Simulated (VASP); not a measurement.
# C in VASP: a series of runs

The runs below take C through single point, relaxation of cell and atoms, with PBE.

All numbers are computed with VASP 6.6.1; they aren't measurements. Logs are shortened: lines on timing, memory, paths and dates and some standing lists are left out, and cuts for length are marked.

### 1 The cell of the first run

The structure is hexagonal, space group P6_3/mmc (No. 194). Conventional cell: a = 2.467 Å, b = 2.467 Å, c = 12.078 Å, α = 90.00°, β = 90.00°, γ = 120.00°. Within 1.9 Å of C (site symmetry -6m2) lie 3 C at 1.42 Å. C (site symmetry -6m2) has 3 C at 1.42 Å within 1.9 Å.

### 2 Single point, PBE

File INCAR:

```
SYSTEM = C
ALGO = Normal ; EDIFF = 1E-7
ENCUT = 520 ; GGA = PE
ISIF = 2 ; ISMEAR = 0
LASPH = .True. ; LCHARG = .False.
LREAL = .False. ; LWAVE = .False.
NBANDS = 16 ; NELM = 60
PREC = Accurate ; SIGMA = 0.1
```

File KPOINTS:

```
k-points
0
Gamma
  12 12 2
  0 0 0
```

File POSCAR:

```
C
1.0
    2.4669762428      0.0000000000      0.0000000000
   -1.2334881214      2.1364640968      0.0000000000
    0.0000000000      0.0000000000     12.0778543202
C
4
Direct
    0.0000000000      0.0000000000      0.2500000000
    0.0000000000      0.0000000000      0.7500000000
    0.3333333333      0.6666666667      0.2500000000
    0.6666666667      0.3333333333      0.7500000000
```

Potentials or basis: VASP PAW PBE potentials, release 64 (C).

On the command line:

```sh
$ cat potpaw_PBE.64/C/POTCAR > POTCAR
$ mpirun -np 1 vasp_std > vasp.out
```

OUTCAR:

```text
SYSTEM = C
   EDIFF = 1E-7
   ENCUT = 520
   GGA = PE
   ISIF = 2
   ISMEAR = 0
   LASPH = .True.
   LREAL = .False.
   NELM = 60
   PREC = Accurate

 ion  position               nearest neighbor table
   1  0.000  0.000  0.250-   3 1.42   3 1.42   3 1.42
   2  0.000  0.000  0.750-   4 1.42   4 1.42   4 1.42
   3  0.333  0.667  0.250-   1 1.42   1 1.42   1 1.42
   4  0.667  0.333  0.750-   2 1.42   2 1.42   2 1.42

  LATTYP: Found a hexagonal cell.
 ALAT       =     2.4669762428
 C/A-ratio  =     4.8958129838

  Lattice vectors:

 A1 = (   2.4669762428,   0.0000000000,   0.0000000000)
 A2 = (  -1.2334881214,   2.1364640968,   0.0000000000)
 A3 = (   0.0000000000,   0.0000000000,  12.0778543202)

Analysis of symmetry for initial positions (statically):
=====================================================================
 Subroutine PRICEL returns:
 Original cell was already a primitive cell.

 Routine SETGRP: Setting up the symmetry group for a
 hexagonal supercell.

 Subroutine GETGRP returns: Found 24 space group operations
 (whereof 12 operations were pure point group operations)
 out of a pool of 24 trial point group operations.

The static configuration has the point symmetry D_3d.
 The point group associated with its full space group is D_6h.

Analysis of symmetry for dynamics (positions and initial velocities):
=====================================================================
 Subroutine PRICEL returns:
 Original cell was already a primitive cell.

 Routine SETGRP: Setting up the symmetry group for a
 hexagonal supercell.

 Subroutine GETGRP returns: Found 24 space group operations
 (whereof 12 operations were pure point group operations)
 out of a pool of 24 trial point group operations.

The dynamic configuration has the point symmetry D_3d.
 The point group associated with its full space group is D_6h.

 Subroutine INISYM returns: Found 24 space group operations
 (whereof 12 operations are pure point group operations),
 and found     1 'primitive' translations

----------------------------------------------------------------------------------------

                                     Primitive cell

  volume of cell :      63.6576

  direct lattice vectors                    reciprocal lattice vectors
     2.466976243  0.000000000  0.000000000     0.405354532  0.234031548  0.000000000
    -1.233488121  2.136464097  0.000000000     0.000000000  0.468063096  0.000000000
     0.000000000  0.000000000 12.077854320     0.000000000  0.000000000  0.082796163

  length of vectors
     2.466976243  2.466976243 12.077854320     0.468063096  0.468063096  0.082796163

  position of ions in fractional coordinates (direct lattice)
     0.000000000  0.000000000  0.250000000
     0.000000000  0.000000000  0.750000000
     0.333333333  0.666666667  0.250000000
     0.666666667  0.333333333  0.750000000

  ion indices of the primitive-cell ions
   primitive index   ion index
                 1           1
                 2           2
                 3           3
                 4           4

----------------------------------------------------------------------------------------

 KPOINTS: k-points

Automatic generation of k-mesh.
 Grid dimensions read from file:
 generate k-points for:   12   12    2

 Generating k-lattice:

  Cartesian coordinates                     Fractional coordinates (reciprocal lattice)
     0.033779544  0.019502629  0.000000000     0.083333333  0.000000000  0.000000000
     0.000000000  0.039005258  0.000000000     0.000000000  0.083333333  0.000000000
     0.000000000  0.000000000  0.041398082     0.000000000  0.000000000  0.500000000

  Length of vectors
     0.039005258  0.039005258  0.041398082

  Shift w.r.t. Gamma in fractional coordinates (k-lattice)
     0.000000000  0.000000000  0.000000000

 Subroutine IBZKPT returns following result:
 ===========================================

 Found     38 irreducible k-points:

 Following reciprocal coordinates:
            Coordinates               Weight
  0.000000  0.000000  0.000000      1.000000
  0.083333  0.000000  0.000000      6.000000
  0.166667  0.000000  0.000000      6.000000
  0.250000  0.000000  0.000000      6.000000
  0.333333  0.000000  0.000000      6.000000
  0.416667  0.000000  0.000000      6.000000
[... 16 lines left out ...]
  0.250000  0.000000  0.500000      6.000000
  0.333333  0.000000  0.500000      6.000000
 [... further k-points ...]
   k-points           NKPTS =     38   k-points in BZ     NKDIM =     38   number of bands    NBANDS=     16
   number of dos      NEDOS =    301   number of ions     NIONS =      4
   total plane-waves  NPLWV =  29160
   dimension x,y,z NGX =    18 NGY =   18 NGZ =   90
   dimension x,y,z NGXF=    36 NGYF=   36 NGZF=  180
   ions per type =               4
   NGX,Y,Z   is equivalent  to a cutoff of  12.13, 12.13, 12.39 a.u.
   NGXF,Y,Z  is equivalent  to a cutoff of  24.26, 24.26, 24.78 a.u.
 SYSTEM =  C
   PREC   = accura    normal or accurate (medium, high low for compatibility)
   ISTART =      0    job   : 0-new  1-cont  2-samecut
   ICHARG =      2    charge: 1-file 2-atom 10-const
   ISPIN  =      1    spin polarized calculation?
   LNONCOLLINEAR =      F non collinear calculations
   LSORBIT =      F    spin-orbit coupling
   LASPH  =      T    aspherical Exc in radial PAW
   ENCUT  =  520.0 eV  38.22 Ry    6.18 a.u.   4.59  4.59 22.46*2*pi/ulx,y,z
   NELM   =     60;   NELMIN=  2; NELMDL= -5     # of ELM steps
   EDIFF  = 0.1E-06   stopping-criterion for ELM
   LREAL  =      F    real-space projection
   EDIFFG = 0.1E-05   stopping-criterion for IOM
   NSW    =      0    number of steps for IOM
   IBRION =     -1    ionic relax: 0-MD 1-quasi-New 2-CG
   NFREE  =      0    steps in history (QN), initial steepest desc. (CG)
   ISIF   =      2    stress and relaxation
   ISYM   =      2    0-nonsym 1-usesym 2-fastsym
   POTIM  = 0.5000    time-step for ionic-motion
   TEBEG  =    0.0;   TEEND  =   0.0 temperature during run
   PSTRESS=    0.0 pullay stress
   NELECT =      16.0000    total number of electrons
   NUPDOWN=      -1.0000    fix difference up-down
   EMIN   =  10.00;   EMAX   =-10.00  energy-range for DOS
   EFERMI =   0.00;   METHOD = LEGACY
   ISMEAR =     0;   SIGMA  =   0.10  broadening in eV -4-tet -1-fermi 0-gaus
   EFERMI_NEDOS =   21; number of points for ismear=-14 and -15
   IALGO  =     38    algorithm
   IMIX   =      4    mixing-type and parameters
     AMIX     =   0.40;   BMIX     =  1.00
     AMIX_MAG =   1.60;   BMIX_MAG =  1.00
  volume/ion in A,a.u.               =      15.91       107.40
  Fermi-wavevector in a.u.,A,eV,Ry     =   1.033153  1.952376 14.522933  1.067405
  Thomas-Fermi vector in A             =   2.167386
   LORBIT       =      0    0 simple, 1 ext, 2 COOP (PROOUT), +10 PAW based schemes
   GGA     = PE    functional components
   LHFCALC =     F    Hartree Fock is set to
   AEXX    =    0.0000 exact exchange contribution
   IVDW    =     0    specifies the selected vdW correction
   LEPSILON=     F    determine dielectric tensor
   LRPA    =     F    only Hartree local field effects (RPA)
 non-spin polarized calculation
 Gauss-broadening in eV      SIGMA  =   0.10
  energy-cutoff  :      520.00
  volume of cell :       63.66
 maximum number of plane-waves:      1744
   NGX =  9   NGY =  9   NGZ = 45

 number of electron      15.9999994 magnetization

 Free energy of the ion-electron system (eV)
  ---------------------------------------------------
  ext. energy  EPLUGINS =         0.00000000
  ---------------------------------------------------
  free energy    TOTEN  =       -36.89163873 eV

  energy without entropy =      -36.88850618  energy(sigma->0) =      -36.89007245

 E-fermi :   0.7231     XC(G=0):  -6.7441

 val. band max:        0.7230581121   @ k =   0.3333   0.3333   0.0000
 cond. band min:       0.7230819765   @ k =   0.3333   0.3333   0.5000
 fundamental gap:      0.0000238644
 Fermi energy:         0.7230722336

 k-point     1 :       0.0000    0.0000    0.0000
  band No.  band energies     occupation
      1     -18.7901      2.00000
      2     -18.7895      2.00000
      3      -6.9000      2.00000
      4      -6.8723      2.00000
      5      -2.3236      2.00000
      6      -2.3236      2.00000
[... 8 lines left out ...]
     15       9.0209      0.00000
     16       9.2186      0.00000

 k-point     2 :       0.0833    0.0000    0.0000
  band No.  band energies     occupation
      1     -18.6262      2.00000
      2     -18.6256      2.00000
      3      -6.7042      2.00000
      4      -6.6768      2.00000
      5      -2.9743      2.00000
      6      -2.9743      2.00000
[... 8 lines left out ...]
     15       9.7146      0.00000
     16       9.7149      0.00000

 k-point     3 :       0.1667    0.0000    0.0000
  band No.  band energies     occupation
      1     -18.1362      2.00000
      2     -18.1356      2.00000
      3      -6.1221      2.00000
      4      -6.0959      2.00000
      5      -4.6115      2.00000
      6      -4.6115      2.00000
[... 8 lines left out ...]
     15      10.0665      0.00000
     16      10.1647      0.00000

 k-point     4 :       0.2500    0.0000    0.0000
  band No.  band energies     occupation
      1     -17.3259      2.00000
      2     -17.3254      2.00000
      3      -6.7087      2.00000
      4      -6.7086      2.00000
      5      -5.1727      2.00000
      6      -5.1485      2.00000
[... 8 lines left out ...]
     15       8.8177      0.00000
     16      11.0028      0.00000

 k-point     5 :       0.3333    0.0000    0.0000
  band No.  band energies     occupation
      1     -16.2075      2.00000
      2     -16.2072      2.00000
      3      -8.9102      2.00000
      4      -8.9101      2.00000
      5      -5.0624      2.00000
      6      -5.0624      2.00000
[... 8 lines left out ...]
     15       9.5198      0.00000
     16      12.2960      0.00000

 k-point     6 :       0.4167    0.0000    0.0000
  band No.  band energies     occupation
      1     -14.8129      2.00000
      2     -14.8127      2.00000
      3     -11.0080      2.00000
      4     -11.0078      2.00000
      5      -5.5343      2.00000
      6      -5.5343      2.00000
[... 8 lines left out ...]
     15      11.3351      0.00000
     16      13.7306      0.00000

 k-point     7 :       0.5000    0.0000    0.0000
  band No.  band energies     occupation
      1     -13.5544      2.00000
      2     -13.5543      2.00000
      3     -12.5087      2.00000
      4     -12.5086      2.00000
      5      -5.6963      2.00000
      6      -5.6963      2.00000
[... 8 lines left out ...]
     15      12.3731      0.00000
     16      12.5283      0.00000

 k-point     8 :       0.0833    0.0833    0.0000
  band No.  band energies     occupation
      1     -18.2992      2.00000
      2     -18.2987      2.00000
      3      -6.3151      2.00000
      4      -6.2885      2.00000
      5      -4.0079      2.00000
      6      -4.0079      2.00000
[... 8 lines left out ...]
     15      10.5506      0.00000
     16      10.5852      0.00000

 k-point     9 :       0.1667    0.0833    0.0000
  band No.  band energies     occupation
      1     -17.6490      2.00000
      2     -17.6485      2.00000
      3      -5.7169      2.00000
      4      -5.7169      2.00000
      5      -5.5482      2.00000
      6      -5.5232      2.00000
[... 8 lines left out ...]
     15       9.5551      0.00000
     16      10.5849      0.00000
[... 172 lines left out ...]
 k-point    19 :       0.3333    0.3333    0.0000
  band No.  band energies     occupation
      1     -11.8740      2.00000
      2     -11.8740      2.00000
      3     -11.8740      2.00000
      4     -11.8739      2.00000
      5      -9.8276      2.00000
      6      -9.8276      2.00000
[... 8 lines left out ...]
     15      13.3745      0.00000
     16      14.0661      0.00000

 k-point    20 :       0.0000    0.0000    0.5000
  band No.  band energies     occupation
      1     -18.7898      2.00000
      2     -18.7898      2.00000
      3      -6.8862      2.00000
      4      -6.8862      2.00000
      5      -2.3236      2.00000
      6      -2.3236      2.00000
[... 8 lines left out ...]
     15       9.0206      0.00000
     16       9.0206      0.00000

 k-point    21 :       0.0833    0.0000    0.5000
  band No.  band energies     occupation
      1     -18.6259      2.00000
      2     -18.6259      2.00000
      3      -6.6906      2.00000
      4      -6.6906      2.00000
      5      -2.9743      2.00000
      6      -2.9743      2.00000
[... 8 lines left out ...]
     15       9.7147      0.00000
     16       9.7147      0.00000

 k-point    22 :       0.1667    0.0000    0.5000
  band No.  band energies     occupation
      1     -18.1359      2.00000
      2     -18.1359      2.00000
      3      -6.1090      2.00000
      4      -6.1090      2.00000
      5      -4.6115      2.00000
      6      -4.6115      2.00000
[... 8 lines left out ...]
     15      10.0691      0.00000
     16      10.0691      0.00000

 k-point    23 :       0.2500    0.0000    0.5000
  band No.  band energies     occupation
      1     -17.3256      2.00000
      2     -17.3256      2.00000
      3      -6.7087      2.00000
      4      -6.7087      2.00000
      5      -5.1607      2.00000
      6      -5.1607      2.00000
[... 8 lines left out ...]
     15       9.5523      0.00000
     16       9.5523      0.00000

 k-point    24 :       0.3333    0.0000    0.5000
  band No.  band energies     occupation
      1     -16.2074      2.00000
      2     -16.2074      2.00000
      3      -8.9101      2.00000
      4      -8.9101      2.00000
      5      -5.0624      2.00000
      6      -5.0624      2.00000
[... 8 lines left out ...]
     15      10.9286      0.00000
     16      10.9286      0.00000

 [... further k-points ...]
[... 5 lines left out ...]
  --------------------------------------------------------------------------------------
  -------------------------------------------------------------------------------------
  Total        0.1178962      0.1178962     -0.0281495      0.0000000      0.0000000      0.0000000
  in kB        2.9672903      2.9672903     -0.7084864      0.0000000      0.0000000      0.0000000
  external PRESSURE =       1.7420314 kB  Pullay stress =       0.0000000 kB

 VOLUME and BASIS-vectors are now :
 -----------------------------------------------------------------------------
  energy-cutoff  :      520.00
  volume of cell :       63.66
      direct lattice vectors                 reciprocal lattice vectors
     2.466976243  0.000000000  0.000000000     0.405354532  0.234031548  0.000000000
    -1.233488121  2.136464097  0.000000000     0.000000000  0.468063096  0.000000000
     0.000000000  0.000000000 12.077854320     0.000000000  0.000000000  0.082796163

 POSITION                                       TOTAL-FORCE (eV/Angst)
 -----------------------------------------------------------------------------------
      0.00000      0.00000      3.01946        -0.000000      0.000000     -0.000000
      0.00000      0.00000      9.05839         0.000000     -0.000000     -0.000000
     -0.00000      1.42431      3.01946        -0.000000      0.000000      0.000000
      1.23349      0.71215      9.05839         0.000000     -0.000000      0.000000
 -----------------------------------------------------------------------------------
    total drift:                                0.000000      0.000000      0.000000

  FREE ENERGIE OF THE ION-ELECTRON SYSTEM (eV)
  ---------------------------------------------------
  free  energy   TOTEN  =       -36.8916387276 eV

  energy  without entropy=      -36.8885061763  energy(sigma->0) =      -36.89007245
```

Wall time 59 s (1 thread of AMD EPYC 7R13, shared host); peak memory 0.17 GiB.

Results:

```
Free energy            : -36.8916 eV
Pressure               : 0.2 GPa
Band gap on the k mesh : zero (filled and empty bands touch)
```

Stress tensor (GPa, compression positive):
```
 0.30  0.00  0.00
 0.00  0.30  0.00
 0.00  0.00 -0.07
```

Levels at points of the mesh, in eV from the Fermi level:
| k point | band 5 | band 6 | band 7 | band 8 | band 9 | band 10 | band 11 | band 12 |
| --- | --- | --- | --- | --- | --- | --- | --- | --- |
| (0.00, 0.00, 0.00) | -3.05 | -3.05 | -3.05 | -3.05 | 2.68 | 4.01 | 5.37 | 8.30 |
| (0.50, 0.00, 0.00) | -6.42 | -6.42 | -2.36 | -2.35 | 1.67 | 1.68 | 7.35 | 7.35 |
| (0.00, 0.00, 0.50) | -3.05 | -3.05 | -3.05 | -3.05 | 3.14 | 3.14 | 6.90 | 6.90 |
| (0.50, 0.00, 0.50) | -6.42 | -6.42 | -2.36 | -2.36 | 1.68 | 1.68 | 7.35 | 7.35 |

Caveat: this functional lacks dispersion, which binds layers or chains, so the pressure and a relaxed spacing across them are unreliable.

### 3 Single point, PBE

File INCAR:

```
SYSTEM = C
PREC = Accurate
ENCUT = 520
EDIFF = 1E-7
ISMEAR = 0
SIGMA = 0.1
LREAL = .False.
LASPH = .True.
NELM = 60
ALGO = Normal
ISIF = 2
LWAVE = .False.
LCHARG = .False.
GGA = PE
NBANDS = 16
```

File KPOINTS:

```
regular mesh
0
Gamma
  8 8 2
  0 0 0
```

File POSCAR:

```
C
1.0
    1.2334947957     -2.1364448297      0.0000000000
    1.2334947957      2.1364448297      0.0000000000
    0.0000000000      0.0000000000     12.0778543202
C
4
Direct
    0.9993704320      0.0006295680      0.7500009118
    0.0006295680      0.9993704320      0.2500009118
    0.6660285617      0.3339714383      0.7499990882
    0.3339714383      0.6660285617      0.2499990882
```

Potentials or basis: VASP PAW PBE potentials, release 64 (C).

On the command line:

```sh
$ cat potpaw_PBE.64/C/POTCAR > POTCAR
$ mpirun -np 1 vasp_std > vasp.out
```

Run time: 60 s. Hardware: 1 thread of AMD EPYC 7R13, shared host; peak memory 0.18 GiB.

It converged, with:

```
Free energy : -36.9019 eV
Pressure    : 0.2 GPa
```

Stress tensor (GPa, compression positive):
```
 0.27  0.00  0.00
 0.00  0.28  0.00
 0.00  0.00 -0.07
```

Caveat: this functional lacks dispersion, which binds layers or chains, so the pressure and a relaxed spacing across them are unreliable.

[end of part 1 of 3]
